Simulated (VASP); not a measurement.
**ZrC: single point with PBE**

Crystal: ZrC.

```xyz
8
Lattice="3.3108 0.0000 0.0000 -1.6554 2.8672 0.0000 0.0000 0.0000 11.3604" Properties=species:S:1:pos:R:3 pbc="T T T"
Zr    1.6554    0.9557   10.0042
Zr    0.0000    1.9115    1.3562
Zr    0.0000    1.9115    4.3240
Zr    1.6554    0.9557    7.0364
C     0.0000    0.0000    0.0000
C     0.0000    0.0000    5.6802
C     1.6554    0.9557    2.8401
C     0.0000    1.9115    8.5203
```

The cell was generated, and may not be a known phase.

```json
{
  "Program": "VASP 6.6.1",
  "Task": "single point",
  "Functional": "PBE",
  "Potentials or basis": "VASP PAW PBE potentials, release 64 (Zr_sv, C)",
  "Cutoff": "520 eV",
  "k mesh": "12 × 12 × 4",
  "Occupations": "gaussian, width 0.1 eV",
  "Spin": "no spin polarisation"
}
```

| Property | Result |
| --- | --- |
| Pressure | 0.2 GPa |
| Largest force | 0.003 eV/Å |
| Band gap on the k mesh | zero (bands 32 and 33 overlap by 1.50 eV) |

Forces in eV/Å, atoms in the order of the input:
```
Zr   0.000  0.000 -0.003
Zr   0.000  0.000  0.003
Zr   0.000  0.000 -0.003
Zr   0.000  0.000  0.003
C    0.000  0.000  0.000
C    0.000  0.000  0.000
C    0.000  0.000  0.000
C    0.000  0.000  0.000
```

Levels at points of the mesh, in eV from the Fermi level:
| k point | band 30 | band 31 | band 32 | band 33 | band 34 | band 35 |
| --- | --- | --- | --- | --- | --- | --- |
| (0.00, 0.00, 0.00) | -0.09 | 0.85 | 1.27 | 1.27 | 1.58 | 1.58 |
| (0.50, 0.00, 0.00) | -1.09 | -1.08 | -0.60 | 0.39 | 0.40 | 1.78 |
| (0.00, 0.00, 0.50) | 0.00 | 0.00 | 0.00 | 1.58 | 1.58 | 1.82 |
| (0.50, 0.00, 0.50) | -1.16 | -0.25 | -0.25 | -0.18 | -0.18 | 2.76 |

Wall time 6.1 min on 1 thread of Intel(R) Xeon(R) Platinum 8488C (Sapphire Rapids), on a shared host, peak memory 0.36 GiB.
